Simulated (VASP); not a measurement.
Here is a VASP 6.6.1 calculation.

Contents of INCAR:

```
ALGO = Fast
EDIFF = 1E-6
EDIFFG = -0.01
ENCUT = 600
GGA = PE
IBRION = 2
ISIF = 3
ISMEAR = 0
LASPH = T
LCHARG = F
LREAL = F
LWAVE = F
NELM = 100
NSW = 100
PREC = Accurate
SIGMA = 0.1
```

KPOINTS

```
k-points
0
Gamma
  12 12 18
```

Contents of POSCAR:

```
NaTi2
1.0
    5.1618703581      0.0000000000      0.0000000000
   -2.5809351790      4.4703108611      0.0000000000
    0.0000000000      0.0000000000      2.6157921271
Na Ti
1 2
Direct
    0.0000000000      0.0000000000      0.0000000000
    0.3333333333      0.6666666667      0.5000000000
    0.6666666667      0.3333333333      0.5000000000
```

Potentials or basis: VASP PAW PBE potentials, release 64 (Na_pv, Ti_sv).

Run with:

```sh
$ cat potpaw_PBE.64/Na_pv/POTCAR potpaw_PBE.64/Ti_sv/POTCAR > POTCAR
$ mpirun -np 1 vasp_std > vasp.out
```

(1) What does it give for the relaxed volume?

(2) What does it give for the band gap on the k mesh?

Answers

(1) 20.02 Å³/atom.

(2) zero (an odd number of electrons rules out a gap without spin polarisation).

Timing: the PBE cell relaxation behind this (3 atoms in its input) took 36 min of wall time on one MPI rank of Intel Xeon 6975P-C. The host was shared with other jobs.
